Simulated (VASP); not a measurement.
Wanted: the native input for a VASP 6.6.1 run.

```yaml
Task: single point
Functional: r2SCAN
Potentials_or_basis: VASP PAW PBE potentials, release 64 (Al, Ga_d, N)
Cutoff: 520 eV
k_mesh: 6 × 6 × 6
Occupations: gaussian, width 0.02 eV
Spin: no spin polarisation
Dipole_correction: no
Further_INCAR_settings: ALGO = Normal; EDIFF = 1e-06; NBANDS = 31
```

The system is Al3GaN4.

```
Al Ga N
1.0
     4.53327    0.00000    0.00000
     0.00000    4.53327    0.00000
     0.00000    0.00000    4.53327
Al Ga N
3 1 4
Direct
  0.50000 0.50000 0.00000
  0.50000 0.00000 0.50000
  0.00000 0.50000 0.50000
  0.00000 0.00000 0.00000
  0.74446 0.74446 0.25554
  0.74446 0.25554 0.74446
  0.25554 0.74446 0.74446
  0.25554 0.25554 0.25554
```

One way to write it, as run:

POSCAR

```
Al3GaN4
1.0
    4.5332744104      0.0000000000      0.0000000000
    0.0000000000      4.5332744104      0.0000000000
    0.0000000000      0.0000000000      4.5332744104
Al Ga N
3 1 4
Direct
    0.5000000000      0.5000000000      0.0000000000
    0.5000000000      0.0000000000      0.5000000000
    0.0000000000      0.5000000000      0.5000000000
    0.0000000000      0.0000000000      0.0000000000
    0.7444581597      0.7444581597      0.2555418403
    0.7444581597      0.2555418403      0.7444581597
    0.2555418403      0.7444581597      0.7444581597
    0.2555418403      0.2555418403      0.2555418403
```

INCAR.step1

```
PREC = Accurate ; ENCUT = 520
ISMEAR = 0 ; SIGMA = 0.02
LREAL = False ; LASPH = True
NELM = 100 ; NBANDS = 31
GGA = PE ; ALGO = Normal
EDIFF = 1E-4 ; LWAVE = True
LCHARG = False
```

INCAR.step2

```
PREC = Accurate ; ENCUT = 520
EDIFF = 1E-6 ; ISMEAR = 0
SIGMA = 0.02 ; LREAL = False
LASPH = True ; NELM = 100
ALGO = Normal ; ISIF = 2
LWAVE = False ; LCHARG = True
METAGGA = R2SCAN ; LMIXTAU = True
LELF = True ; LVHAR = True
NBANDS = 31 ; ISTART = 1
```

KPOINTS

```
Automatic mesh
0
Gamma
  6 6 6
```

Potentials or basis: VASP PAW PBE potentials, release 64 (Al, Ga_d, N).

Run with:

```sh
$ cat potpaw_PBE.64/Al/POTCAR potpaw_PBE.64/Ga_d/POTCAR potpaw_PBE.64/N/POTCAR > POTCAR
$ cp INCAR.step1 INCAR
$ mpirun -np 1 vasp_std > vasp.out
$ cp INCAR.step2 INCAR
$ mpirun -np 1 vasp_std > vasp.out
```

Results of the run:

```
Pressure               : -15.5 GPa
Largest force          : 0.063 eV/Å
Band gap on the k mesh : 3.37 eV
```

Caveat: the cell stands under tension; the PAW data sets were made with another functional, which shifts forces and pressure a little.

Run time: 2.3 min on 1 thread of Intel(R) Xeon(R) Platinum 8259CL CPU @ 2.50GHz (Skylake/Cascade Lake) (shared host), peak memory 0.24 GiB.
